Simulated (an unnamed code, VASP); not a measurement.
# MgGe2 in VASP and in the unnamed code

```
Mg Ge
1.0
     1.89106    1.09180    4.95957
    -1.89106    1.09180    4.95957
     0.00000   -2.18361    4.95957
Mg Ge
1 2
Direct
  0.00000 0.00000 0.00000
  0.79782 0.79782 0.79782
  0.20218 0.20218 0.20218
```

Alike in both runs: task relaxation of cell and atoms; functional PBE; k mesh 6 × 6 × 6; occupations gaussian, width 0.1 eV; no spin polarisation.

|  | VASP | unnamed code |
| --- | --- | --- |
| version | VASP 6.6.1 | unnamed code |
| potentials or method | VASP PAW PBE potentials, release 64 (Mg, Ge_d), cutoff 600 eV | scalar-relativistic, plane waves, PAW |
| valence electrons in the cell | 30 | 38 |

VASP gave:

| Item | Value |
| --- | --- |
| gap on the k mesh at the Fermi level, each at its own relaxed structure (eV) | none |
| relaxed volume (Å³/atom) | 21.64 |
| relaxed cell length with the largest relative difference (Å) | 5.224 |

**Question.** Estimate the unnamed code's values.

**Answer.** gap on the k mesh at the Fermi level, each at its own relaxed structure (eV): none; relaxed volume (Å³/atom): 21.55; relaxed cell length with the largest relative difference (Å): 5.240.

A gap of «none» marks a metal or a gap that the smearing closes. VASP's potentials hold 30 valence electrons a cell and the unnamed code's 38, so a difference there can come from the potentials and not from the codes.
